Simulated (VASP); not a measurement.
# MnO (Fm-3m) in VASP: relaxation of the atoms with PBE

Aim: the relaxation of the atoms of MnO with PBE.

All numbers are computed with VASP 6.6.1; they aren't measurements. Logs are shortened: lines on timing, memory, paths and dates and some standing lists are left out, and cuts for length are marked.

## (1) The cell of the first run

The structure is cubic, space group Fm-3m (No. 225). Conventional cell: a = 4.446 Å, b = 4.446 Å, c = 4.446 Å, α = 90.00°, β = 90.00°, γ = 90.00°. Within 2.9 Å of Mn (site symmetry m-3m) lie 6 O at 2.22 Å. O (site symmetry m-3m) has 6 Mn at 2.22 Å within 2.9 Å.

## (2) Relaxation of the atoms, PBE, collinear spin, ferromagnetic start

Contents of INCAR:

```
SYSTEM = MnO
ALGO = Normal ; EDIFF = 1E-6
EDIFFG = -0.02 ; ENCUT = 520
GGA = PE ; IBRION = 2
ISIF = 2 ; ISMEAR = -1
ISPIN = 2 ; LASPH = .TRUE.
LCHARG = .FALSE. ; LMAXMIX = 4
LORBIT = 11 ; LREAL = .FALSE.
LWAVE = .FALSE. ; MAGMOM = 5 0
NELM = 150 ; NSW = 80
PREC = Accurate ; SIGMA = 0.05
```

Contents of KPOINTS:

```
k-points
0
G
  13 13 13
  0 0 0
```

Contents of POSCAR:

```
MnO
1.0
    0.0000000000      2.2230000000      2.2230000000
    2.2230000000      0.0000000000      2.2230000000
    2.2230000000      2.2230000000      0.0000000000
Mn O
1 1
Direct
    0.0000000000      0.0000000000      0.0000000000
    0.5000000000      0.5000000000      0.5000000000
```

Potentials or basis: VASP PAW PBE potentials, release 64 (Mn_pv, O).

The run is started by

```bash
$ cat potpaw_PBE.64/Mn_pv/POTCAR potpaw_PBE.64/O/POTCAR > POTCAR
$ mpirun -np 1 vasp_std > vasp.out
```

OUTCAR:

```text
SYSTEM = MnO
   EDIFF = 1E-6
   EDIFFG = -0.02
   ENCUT = 520
   GGA = PE
   IBRION = 2
   ISIF = 2
   ISMEAR = -1
   ISPIN = 2
   LASPH = .TRUE.
   LORBIT = 11
   LREAL = .FALSE.
   NELM = 150
   NSW = 80
   PREC = Accurate

 ion  position               nearest neighbor table
   1  0.000  0.000  0.000-   2 2.22   2 2.22   2 2.22   2 2.22   2 2.22   2 2.22
   2  0.500  0.500  0.500-   1 2.22   1 2.22   1 2.22   1 2.22   1 2.22   1 2.22

  LATTYP: Found a face centered cubic cell.
 ALAT       =     4.4460000000

  Lattice vectors:

 A1 = (   0.0000000000,   2.2230000000,   2.2230000000)
 A2 = (   2.2230000000,   0.0000000000,   2.2230000000)
 A3 = (   2.2230000000,   2.2230000000,   0.0000000000)

Analysis of symmetry for initial positions (statically):
=====================================================================
 Subroutine PRICEL returns:
 Original cell was already a primitive cell.

 Routine SETGRP: Setting up the symmetry group for a
 face centered cubic supercell.

 Subroutine GETGRP returns: Found 48 space group operations
 (whereof 48 operations were pure point group operations)
 out of a pool of 48 trial point group operations.

The static configuration has the point symmetry O_h .

Analysis of symmetry for dynamics (positions and initial velocities):
=====================================================================
 Subroutine PRICEL returns:
 Original cell was already a primitive cell.

 Routine SETGRP: Setting up the symmetry group for a
 face centered cubic supercell.

 Subroutine GETGRP returns: Found 48 space group operations
 (whereof 48 operations were pure point group operations)
 out of a pool of 48 trial point group operations.

The dynamic configuration has the point symmetry O_h .

Analysis of structural, dynamic, and magnetic symmetry:
=====================================================================
 Subroutine PRICEL returns:
 Original cell was already a primitive cell.

 Routine SETGRP: Setting up the symmetry group for a
 face centered cubic supercell.

 Subroutine GETGRP returns: Found 48 space group operations
 (whereof 48 operations were pure point group operations)
 out of a pool of 48 trial point group operations.

The overall configuration has the point symmetry O_h .

 Subroutine INISYM returns: Found 48 space group operations
 (whereof 48 operations are pure point group operations),
 and found     1 'primitive' translations

----------------------------------------------------------------------------------------

                                     Primitive cell

  volume of cell :      21.9709

  direct lattice vectors                    reciprocal lattice vectors
     0.000000000  2.223000000  2.223000000    -0.224921278  0.224921278  0.224921278
     2.223000000  0.000000000  2.223000000     0.224921278 -0.224921278  0.224921278
     2.223000000  2.223000000  0.000000000     0.224921278  0.224921278 -0.224921278

  length of vectors
     3.143796749  3.143796749  3.143796749     0.389575080  0.389575080  0.389575080

  position of ions in fractional coordinates (direct lattice)
     0.000000000  0.000000000  0.000000000
     0.500000000  0.500000000  0.500000000

  ion indices of the primitive-cell ions
   primitive index   ion index
                 1           1
                 2           2

----------------------------------------------------------------------------------------

 KPOINTS: k-points

Automatic generation of k-mesh.
 Grid dimensions read from file:
 generate k-points for:   13   13   13

 Generating k-lattice:

  Cartesian coordinates                     Fractional coordinates (reciprocal lattice)
    -0.017301637  0.017301637  0.017301637     0.076923077  0.000000000  0.000000000
     0.017301637 -0.017301637  0.017301637     0.000000000  0.076923077  0.000000000
     0.017301637  0.017301637 -0.017301637     0.000000000  0.000000000  0.076923077

  Length of vectors
     0.029967314  0.029967314  0.029967314

  Shift w.r.t. Gamma in fractional coordinates (k-lattice)
     0.000000000  0.000000000  0.000000000

 Subroutine IBZKPT returns following result:
 ===========================================

 Found     84 irreducible k-points:

 Following reciprocal coordinates:
            Coordinates               Weight
  0.000000  0.000000  0.000000      1.000000
  0.076923  0.000000  0.000000      8.000000
  0.153846  0.000000  0.000000      8.000000
  0.230769  0.000000  0.000000      8.000000
  0.307692  0.000000  0.000000      8.000000
  0.384615  0.000000  0.000000      8.000000
[... 16 lines left out ...]
  0.384615  0.153846  0.000000     24.000000
  0.461538  0.153846  0.000000     24.000000
 [... further k-points ...]
   k-points           NKPTS =     84   k-points in BZ     NKDIM =     84   number of bands    NBANDS=     16
   number of dos      NEDOS =    301   number of ions     NIONS =      2
   total plane-waves  NPLWV =  13824
   dimension x,y,z NGX =    24 NGY =   24 NGZ =   24
   dimension x,y,z NGXF=    48 NGYF=   48 NGZF=   48
   ions per type =               1   1
   NGX,Y,Z   is equivalent  to a cutoff of  12.69, 12.69, 12.69 a.u.
   NGXF,Y,Z  is equivalent  to a cutoff of  25.38, 25.38, 25.38 a.u.
 SYSTEM =  MnO
   PREC   = accura    normal or accurate (medium, high low for compatibility)
   ISTART =      0    job   : 0-new  1-cont  2-samecut
   ICHARG =      2    charge: 1-file 2-atom 10-const
   ISPIN  =      2    spin polarized calculation?
   LNONCOLLINEAR =      F non collinear calculations
   LSORBIT =      F    spin-orbit coupling
   LASPH  =      T    aspherical Exc in radial PAW
   ENCUT  =  520.0 eV  38.22 Ry    6.18 a.u.   5.85  5.85  5.85*2*pi/ulx,y,z
   NELM   =    150;   NELMIN=  2; NELMDL= -5     # of ELM steps
   EDIFF  = 0.1E-05   stopping-criterion for ELM
   LREAL  =      F    real-space projection
   EDIFFG = -.2E-01   stopping-criterion for IOM
   NSW    =     80    number of steps for IOM
   IBRION =      2    ionic relax: 0-MD 1-quasi-New 2-CG
   NFREE  =      1    steps in history (QN), initial steepest desc. (CG)
   ISIF   =      2    stress and relaxation
   ISYM   =      2    0-nonsym 1-usesym 2-fastsym
   POTIM  = 0.5000    time-step for ionic-motion
   TEBEG  =    0.0;   TEEND  =   0.0 temperature during run
   PSTRESS=    0.0 pullay stress
   NELECT =      19.0000    total number of electrons
   NUPDOWN=      -1.0000    fix difference up-down
   EMIN   =  10.00;   EMAX   =-10.00  energy-range for DOS
   EFERMI =   0.00;   METHOD = LEGACY
   ISMEAR =    -1;   SIGMA  =   0.05  broadening in eV -4-tet -1-fermi 0-gaus
   EFERMI_NEDOS =   21; number of points for ismear=-14 and -15
   IALGO  =     38    algorithm
   IMIX   =      4    mixing-type and parameters
     AMIX     =   0.40;   BMIX     =  1.00
     AMIX_MAG =   1.60;   BMIX_MAG =  1.00
  volume/ion in A,a.u.               =      10.99        74.13
  Fermi-wavevector in a.u.,A,eV,Ry     =   1.559708  2.947420 33.098734  2.432688
  Thomas-Fermi vector in A             =   2.663027
   LORBIT       =     11    0 simple, 1 ext, 2 COOP (PROOUT), +10 PAW based schemes
   GGA     = PE    functional components
   LHFCALC =     F    Hartree Fock is set to
   AEXX    =    0.0000 exact exchange contribution
   IVDW    =     0    specifies the selected vdW correction
   LEPSILON=     F    determine dielectric tensor
   LRPA    =     F    only Hartree local field effects (RPA)
 conjugate gradient relaxation of ions
 spin polarized calculation
  energy-cutoff  :      520.00
  volume of cell :       21.97
 maximum number of plane-waves:       609
   NGX = 11   NGY = 11   NGZ = 11

 number of electron      18.9999991 magnetization       4.7555735

 Free energy of the ion-electron system (eV)
  ---------------------------------------------------
  ext. energy  EPLUGINS =         0.00000000
  ---------------------------------------------------
  free energy    TOTEN  =       -16.40566328 eV

  energy without entropy =      -16.39688858  energy(sigma->0) =      -16.40127593

 E-fermi :   7.5263     XC(G=0): -11.8641

 val. band max:        7.5018473577   @ k =  -0.3077   0.2308   0.0769
 cond. band min:       7.5277290130   @ k =   0.2308   0.2308   0.0000
 fundamental gap:      0.0258816553
 Fermi energy:         7.5263325584

 spin component 1

 k-point     1 :       0.0000    0.0000    0.0000
  band No.  band energies     occupation
      1     -42.8354      1.00000
      2     -42.8354      1.00000
      3     -42.8354      1.00000
      4     -12.7343      1.00000
      5       3.7878      1.00000
      6       3.7878      1.00000
[... 8 lines left out ...]
     15      23.8725      0.00000
     16      23.8725      0.00000
[... 419 lines left out ...]
 k-point    24 :       0.4615    0.1538    0.0000
  band No.  band energies     occupation
      1     -42.8903      1.00000
      2     -42.8502      1.00000
      3     -42.8471      1.00000
      4     -11.8058      1.00000
      5      -0.1949      1.00000
      6       1.4173      1.00000
[... 8 lines left out ...]
     15      18.1740      0.00000
     16      20.0382      0.00000

 [... further k-points ...]

 spin component 2

 k-point     1 :       0.0000    0.0000    0.0000
  band No.  band energies     occupation
      1     -38.1822      1.00000
      2     -38.1822      1.00000
      3     -38.1822      1.00000
      4     -12.2978      1.00000
      5       4.1691      1.00000
      6       4.1691      1.00000
[... 8 lines left out ...]
     15      25.2855      0.00000
     16      25.2855      0.00000
[... 419 lines left out ...]
 k-point    24 :       0.4615    0.1538    0.0000
  band No.  band energies     occupation
      1     -38.2523      1.00000
      2     -38.2003      1.00000
      3     -38.1964      1.00000
      4     -11.3983      1.00000
      5       0.6613      1.00000
      6       2.5175      1.00000
[... 8 lines left out ...]
     15      19.7186      0.00000
     16      21.4509      0.00000

 [... further k-points ...]
[... 5 lines left out ...]
  --------------------------------------------------------------------------------------
  -------------------------------------------------------------------------------------
  Total       -0.0418308     -0.0418308     -0.0418308     -0.0000000      0.0000000      0.0000000
  in kB       -3.0504145     -3.0504145     -3.0504145     -0.0000000      0.0000000      0.0000000
  external PRESSURE =      -3.0504145 kB  Pullay stress =       0.0000000 kB

 VOLUME and BASIS-vectors are now :
 -----------------------------------------------------------------------------
  energy-cutoff  :      520.00
  volume of cell :       21.97
      direct lattice vectors                 reciprocal lattice vectors
     0.000000000  2.223000000  2.223000000    -0.224921278  0.224921278  0.224921278
     2.223000000  0.000000000  2.223000000     0.224921278 -0.224921278  0.224921278
     2.223000000  2.223000000  0.000000000     0.224921278  0.224921278 -0.224921278

 POSITION                                       TOTAL-FORCE (eV/Angst)
 -----------------------------------------------------------------------------------
      0.00000      0.00000      0.00000         0.000000     -0.000000      0.000000
      2.22300      2.22300      2.22300         0.000000      0.000000      0.000000
 -----------------------------------------------------------------------------------
    total drift:                                0.000000     -0.000000     -0.000000

  FREE ENERGIE OF THE ION-ELECTRON SYSTEM (eV)
  ---------------------------------------------------
  free  energy   TOTEN  =       -16.4056632846 eV

  energy  without entropy=      -16.3968885793  energy(sigma->0) =      -16.40127593

 reached required accuracy - stopping structural energy minimisation

 total charge

# of ion       s       p       d       tot
------------------------------------------
    1        0.203   6.176   4.975  11.354
    2        1.561   3.414   0.000   4.975
--------------------------------------------------
tot          1.764   9.589   4.975  16.329

 magnetization (x)

# of ion       s       p       d       tot
------------------------------------------
    1        0.034   0.026   4.261   4.321
    2        0.030   0.169   0.000   0.199
--------------------------------------------------
tot          0.065   0.195   4.261   4.520
```

It took 42 s on 1 thread of Intel Xeon (Emerald Rapids), shared host; peak memory 0.18 GiB.

What came out:

```
Free energy                                           : -16.4057 eV
Pressure after relaxing                               : -0.3 GPa
Net moment                                            : 4.76 μB per cell
Site moments                                          : Mn +4.32; O +0.20 μB
Valence electrons inside the program's atomic spheres : Mn 11.35; O 4.97
```

Final structure:
```
Mn O
1.0
     0.00000    2.22300    2.22300
     2.22300    0.00000    2.22300
     2.22300    2.22300    0.00000
Mn O
1 1
Direct
  0.00000 0.00000 0.00000
  0.50000 0.50000 0.50000
```

Caveat: the relaxation stopped at its first step, so nothing moved; a cell with one magnetic atom can't hold antiferromagnetic order, which such compounds often take; semilocal functionals often make such compounds metallic where correlation or magnetic order opens a gap, which also shifts bond lengths.
